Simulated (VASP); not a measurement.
# TiSi2 (P1) in VASP: further runs, part 2 of 2

VASP 6.6.1.

**3. Single point, PBEsol**

The input, INCAR:

```
ALGO = Normal
EDIFF = 1E-7
ENCUT = 520
GGA = PS
ISIF = 2
ISMEAR = -1
LASPH = True
LCHARG = True
LELF = True
LREAL = Auto
LVHAR = True
LWAVE = False
NBANDS = 98
NELM = 80
PREC = Accurate
SIGMA = 0.17
```

The input, KPOINTS:

```
k-points
0
Gamma
  3 2 2
```

The input, POSCAR:

```
TiSi2
1.0
    4.8573820000      0.0000000000      0.0000000000
    0.0000000000      8.3700570000      0.0000000000
    0.0000000000      0.0000000000      8.6655880000
Ti Si
8 16
Direct
    0.5077014738      0.4816813075      0.5256423453
    0.8027987093      0.7324800775      0.7858901208
    0.0203607622     -0.0155554496      0.5046051116
    0.2799862148      0.2418740995      0.7798316744
    0.0352864980      0.4918723970      0.0510525079
    0.2831978214      0.7461597932      0.3080229524
    0.5249535655     -0.0137394524      0.0280881113
    0.7711767368      0.2423280988      0.2805579956
    0.5492258999      0.8368999160      0.5337664334
    0.4814733533      0.1718506815      0.5254115474
    0.3012528148      0.0612660105      0.2716722743
    0.2747364733      0.4242981858      0.2764382521
   -0.0007823144      0.3256847594      0.5267155558
    0.0140816596      0.6351928069      0.5303160039
    0.7274083035      0.5842732015      0.2770844864
    0.8225006804      0.8901134126      0.2424647929
    0.0419979322      0.8357410230      0.0045467197
    0.0906867115      0.1619582758      0.0203448398
    0.7640535581      0.0970841656      0.7698150431
    0.7325551089      0.3853378776      0.8009843071
    0.5033369828      0.3763295758      0.0398588070
    0.5009488650      0.6771280052      0.0598689898
    0.2520905294      0.5482041520      0.8188365290
    0.2788539176      0.9011408166      0.7548362558
```

Potentials or basis: VASP PAW PBE potentials, release 64 (Ti_sv, Si).

Started as:

```sh
cat potpaw_PBE.64/Ti_sv/POTCAR potpaw_PBE.64/Si/POTCAR > POTCAR
mpirun -np 1 vasp_std > vasp.out
```

Run time: 5.1 min. Hardware: 1 thread of Intel Xeon 6975P-C (Granite Rapids), shared host; peak memory 0.45 GiB.

It converged, with:

```
Free energy            : -170.0728 eV
Pressure               : -2.4 GPa
Largest force          : 3.234 eV/Å
Band gap on the k mesh : zero (bands 80 and 81 overlap by 0.80 eV)
```

Forces in eV/Å, atoms in the order of the input:
```
Ti   0.422  0.967  1.466
Ti  -1.918  0.048 -0.550
Ti   0.083  0.486  1.487
Ti  -0.666 -0.253 -0.476
Ti  -2.773  0.411 -0.855
Ti  -0.939 -0.108 -2.006
Ti   0.696  0.353 -1.309
Ti   0.163 -0.096 -0.680
Si   0.148 -0.440 -0.064
Si   0.728 -0.931 -0.809
Si  -0.214  0.674  0.505
Si  -0.521 -1.090  1.825
Si   0.373 -0.014  0.413
Si  -0.165  0.270  0.374
Si   1.897 -0.475  1.380
Si  -0.827  0.795  1.664
Si   0.526  0.068  1.017
Si  -1.783 -0.370  1.664
Si   0.476 -1.055  0.020
Si   1.568  1.116 -0.959
Si   1.097 -1.850 -0.075
Si   0.425  0.080 -2.178
Si   1.075  1.416 -2.701
Si   0.130  0.000  0.846
```

Stress tensor (GPa, compression positive):
```
-2.00  0.29 -1.18
 0.29 -3.76 -0.25
-1.18 -0.25 -1.52
```

Levels at points of the mesh, in eV from the Fermi level:
| k point | band 77 | band 78 | band 79 | band 80 | band 81 | band 82 | band 83 | band 84 | band 85 | band 86 |
| --- | --- | --- | --- | --- | --- | --- | --- | --- | --- | --- |
| (0.00, 0.00, 0.00) | -0.81 | -0.74 | -0.61 | -0.45 | -0.41 | 0.55 | 0.57 | 0.83 | 0.89 | 1.04 |
| (0.00, 0.50, 0.00) | -0.85 | -0.77 | -0.41 | -0.39 | -0.24 | -0.18 | 0.48 | 0.58 | 0.69 | 0.85 |
| (0.00, 0.00, 0.50) | -0.81 | -0.70 | -0.65 | -0.56 | -0.51 | -0.43 | 0.67 | 0.81 | 0.96 | 1.09 |
| (0.00, 0.50, 0.50) | -0.75 | -0.60 | -0.55 | -0.49 | -0.32 | -0.19 | -0.12 | -0.06 | 0.77 | 0.83 |

Caveat: the k points lie up to 0.43 Å⁻¹ apart, too coarse for converged energies and pressures of a metal; the PAW data sets were made with another functional, which shifts forces and pressure a little.

**4. Single point, PBEsol**

This run uses another cell than the first one, of 14.78 Å³/atom.

The input, INCAR:

```
PREC     = Accurate       # precision mode
ENCUT    = 520            # plane-wave cutoff, eV
EDIFF    = 1E-7           # SCF threshold, eV
ISMEAR   = -1             # smearing method
SIGMA    = 0.17           # smearing width, eV
LREAL    = Auto         
LASPH    = T              # aspherical terms in the spheres
NELM     = 100            # most SCF steps
ALGO     = Normal         # electronic algorithm
ISIF     = 2              # what is computed and relaxed
LWAVE    = F              # write WAVECAR
LCHARG   = F              # write CHGCAR
GGA      = PS             # functional
NBANDS   = 98             # bands
```

The input, KPOINTS:

```
regular mesh
0
Gamma
  3 2 2
```

The input, POSCAR:

```
TiSi2
1.0
    4.8682870000      0.0000000000      0.0000000000
    0.0000000000      8.3888480000      0.0000000000
    0.0000000000      0.0000000000      8.6850430000
Ti Si
8 16
Direct
    0.5315422037      0.4938580363      0.5262610674
    0.7811371844      0.7312088621      0.7620342237
    0.0290040419     -0.0038622705      0.5219087574
    0.3149773216      0.2108990412      0.7901054721
    0.0496067713      0.4825930807      0.0278179394
    0.2970038537      0.7315068767      0.2545986243
    0.5613268076     -0.0009894088     -0.0011168626
    0.7762278600      0.2357057846      0.2629117668
    0.4906243202      0.8131390627      0.5219432995
    0.5168553128      0.1603199867      0.5209070352
    0.2262397431      0.0697592804      0.2390086036
    0.2726831840      0.4057052887      0.2949323337
    0.0398292048      0.3319526114      0.5419892567
    0.0221227713      0.6633449551      0.5172916242
    0.7241766971      0.5377377204      0.2709025160
    0.8240064729      0.8752572463      0.2740688791
    0.0475732018      0.8504862646      0.0124121435
    0.0038822691      0.1812883008      0.0038341779
    0.8316683055      0.0804043654      0.7619190832
    0.7726742487      0.4042390564      0.7882056542
    0.5327952111      0.3289963056      0.0239031632
    0.5949731394      0.6556204141      0.0135520342
    0.2696841825      0.5648808990      0.7783841715
    0.2894652678      0.8917672605      0.7686663152
```

Potentials or basis: VASP PAW PBE potentials, release 64 (Ti_sv, Si).

Started as:

```sh
cat potpaw_PBE.64/Ti_sv/POTCAR potpaw_PBE.64/Si/POTCAR > POTCAR
mpirun -np 1 vasp_std > vasp.out
```

OUTCAR:

```text
PREC = Accurate
   ENCUT = 520
   EDIFF = 1E-7
   ISMEAR = -1
   LREAL = Auto
   LASPH = T
   NELM = 100
   ISIF = 2
   GGA = PS

 ion  position               nearest neighbor table
   1  0.532  0.494  0.526-  15 2.44  12 2.48  23 2.60  20 2.67   9 2.69  13 2.76  14 2.78  10 2.80
                            13 2.83  14 2.86
   2  0.781  0.731  0.762-  22 2.45  14 2.49   9 2.61  17 2.72  24 2.75  20 2.75  23 2.76  24 2.82
                            23 2.86  19 2.94
   3  0.029  0.996  0.522-  19 2.40  16 2.58  24 2.64  11 2.71   9 2.72  10 2.75  14 2.79  13 2.82
                            10 2.85
   4  0.315  0.211  0.790-  18 2.41  21 2.50  10 2.57  19 2.61  24 2.69  13 2.73  19 2.75  20 2.76
                             7 2.81  23 2.98
   5  0.050  0.483  0.028-  23 2.51  18 2.55  20 2.57  12 2.64  22 2.65  15 2.68  21 2.68  21 2.83
                            22 3.03
   6  0.297  0.732  0.255-   9 2.60  16 2.60  22 2.63  17 2.63  15 2.64  14 2.71  12 2.76  16 2.84
                            11 2.86
   7  0.561  0.999  0.999-  19 2.54  24 2.56  18 2.64  17 2.68  11 2.71  21 2.78  17 2.80   4 2.81
                            22 2.89  16 2.90
   8  0.776  0.236  0.263-  21 2.52  15 2.55  18 2.55  11 2.60  10 2.65  12 2.82  12 2.85  13 2.86
                            11 3.02  16 3.03
[... 255 lines left out ...]
      3     -46.7345      2.00000
      4     -46.6742      2.00000
      5     -46.6605      2.00000
      6     -46.6527      2.00000
[... 749 lines left out ...]
     91      11.3422      0.00003
     92      11.4274      0.00002
 [bands above 92 left out]

------------------------ aborting loop because EDIFF is reached ----------------------------------------

  FORCE on cell =-STRESS in cart. coord.  units (eV):
  Direction    XX          YY          ZZ          XY          YZ          ZX
  --------------------------------------------------------------------------------------
  -------------------------------------------------------------------------------------
  Total       -9.6621551    -12.0775925    -13.9230351      0.2170938      1.2593919     -5.6884591
  in kB      -43.6449616    -54.5557440    -62.8918008      0.9806354      5.6888044    -25.6953625
  external PRESSURE =     -53.6975021 kB  Pullay stress =       0.0000000 kB

 VOLUME and BASIS-vectors are now :
 -----------------------------------------------------------------------------
  energy-cutoff  :      520.00
  volume of cell :      354.69
      direct lattice vectors                 reciprocal lattice vectors
     4.868287000  0.000000000  0.000000000     0.205411061  0.000000000  0.000000000
     0.000000000  8.388848000  0.000000000     0.000000000  0.119205879  0.000000000
     0.000000000  0.000000000  8.685043000     0.000000000  0.000000000  0.115140478

 POSITION                                       TOTAL-FORCE (eV/Angst)
 -----------------------------------------------------------------------------------
      2.58770      4.14290      4.57060         0.183875     -0.469518      0.989824
      3.80280      6.13400      6.61830         0.412838      0.779954      0.195317
      0.14120      8.35645      4.53280         0.768743     -0.510399     -0.925839
      1.53340      1.76920      6.86210        -0.127497      1.821780     -2.132344
      0.24150      4.04840      0.24160        -0.319504      0.879503      0.477605
      1.44590      6.13650      2.21120        -0.077696      0.302692      0.763659
[... 16 lines left out ...]
      1.31290      4.73870      6.76030         0.478505      0.360620     -0.430106
      1.40920      7.48090      6.67590         0.175880      0.028582     -0.151247
 -----------------------------------------------------------------------------------
    total drift:                               -0.006680      0.014247     -0.006550

  FREE ENERGIE OF THE ION-ELECTRON SYSTEM (eV)
  ---------------------------------------------------
  free  energy   TOTEN  =      -171.2336037193 eV

  energy  without entropy=     -170.2024461061  energy(sigma->0) =     -170.71802491
```

It took 5.7 min on 1 thread of Intel Xeon 6975P-C (Granite Rapids), shared host; peak memory 0.47 GiB.

Results:

| Quantity | Value |
| --- | --- |
| Free energy | -171.2336 eV |
| Pressure | -5.4 GPa |
| Largest force | 2.807 eV/Å |
| Band gap on the k mesh | zero (bands 80 and 81 overlap by 0.79 eV) |

Forces in eV/Å, atoms in the order of the input:
```
Ti   0.184 -0.470  0.990
Ti   0.413  0.780  0.195
Ti   0.769 -0.510 -0.926
Ti  -0.127  1.822 -2.132
Ti  -0.320  0.880  0.478
Ti  -0.078  0.303  0.764
Ti  -0.937 -0.762  1.607
Ti   0.274 -0.583  1.078
Si   0.951  0.593 -0.360
Si   0.478 -0.545 -0.419
Si   1.300  0.046  0.576
Si  -0.812 -0.553 -0.979
Si  -0.324 -0.307 -0.282
Si  -0.014 -0.550 -0.656
Si   1.732  1.354 -0.788
Si  -1.478  0.169 -0.362
Si   0.089 -0.791  0.096
Si   0.185 -0.931  1.110
Si  -1.446 -0.350  0.187
Si   0.105  0.057 -0.788
Si  -0.274 -0.160  0.586
Si  -1.325  0.118  0.606
Si   0.479  0.361 -0.430
Si   0.176  0.029 -0.151
```

Stress tensor (GPa, compression positive):
```
-4.36  0.10 -2.57
 0.10 -5.46  0.57
-2.57  0.57 -6.29
```

Caveat: the k points lie up to 0.43 Å⁻¹ apart, too coarse for converged energies and pressures of a metal; the atoms stand as in a frame of molecular dynamics; the PAW data sets were made with another functional, which shifts forces and pressure a little.

**5. The runs side by side**

| cell | gap on the mesh (eV) | pressure (GPa) | largest force (eV/Å) |
| --- | --- | --- | --- |
| a = 4.857, b = 8.370, c = 8.666 Å, 24 atoms, atomic positions A | none | -1.9 | 3.27 |
| a = 4.857, b = 8.370, c = 8.666 Å, 24 atoms, atomic positions B | none | -2.4 | 3.23 |
| a = 4.868, b = 8.389, c = 8.685 Å, 24 atoms, atomic positions C | none | -5.4 | 2.81 |

Alike in all rows: task single point; level PBEsol; potentials or basis VASP PAW PBE potentials, release 64 (Ti_sv, Si); no spin polarisation; k mesh 3 × 2 × 2; cutoff (eV) 520; smearing fermi-dirac 0.17 eV.

Caveats: all runs use coarse meshes; the PAW data sets were made with another functional, which shifts forces and pressure a little; the atoms stand as in a frame of molecular dynamics (at least some runs).

Total energies depend on the potentials used, so only differences within one code and one set of settings carry meaning.
